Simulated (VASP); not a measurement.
Here is a VASP 6.6.1 calculation.

The input INCAR:

```
SYSTEM = Co
  PREC = Accurate
  ENCUT = 600
  EDIFF = 1E-6
  ISMEAR = -1
  SIGMA = 0.1
  LREAL = .FALSE.
  LASPH = .TRUE.
  NELM = 200
  ALGO = Normal
  ISIF = 2
  LWAVE = .FALSE.
  LCHARG = .FALSE.
  ISPIN = 2
  MAGMOM = 3 3
  LORBIT = 11
  LMAXMIX = 4
  GGA = PE
  NBANDS = 20
  GGA_COMPAT = .FALSE.
```

The input KPOINTS:

```
regular mesh
0
G
  11 11 6
  0 0 0
```

File POSCAR:

```
Co
1.0
    2.5270016500      0.0000000000      0.0000000000
   -1.2635008200      2.1884476200      0.0000000000
    0.0000000000      0.0000000000      4.1190000000
Co
2
Direct
    0.3333333300      0.6666666700      0.2500000000
    0.6666666700      0.3333333300      0.7500000000
```

Potentials or basis: VASP PAW PBE potentials, release 64 (Co).

Run with:

```bash
$ cat potpaw_PBE.64/Co/POTCAR > POTCAR
$ mpirun -np 1 vasp_std > vasp.out
```

Problem. Predict the site moments.

Solution. Co +1.63 μB.

Problem. Predict the net moment.

Solution. 3.20 μB per cell.

Problem. What does it give for the pressure?

Solution. -10.1 GPa.

Stress tensor (GPa, compression positive):
```
 -9.71   0.00   0.00
  0.00  -9.71   0.00
  0.00   0.00 -10.84
```

Caveat: the cell stands under tension.

Time and hardware: the PBE single point behind this (2 atoms in its input) took 1.8 min of wall time on one MPI rank of Intel Xeon 8481C. The host was shared with other jobs.
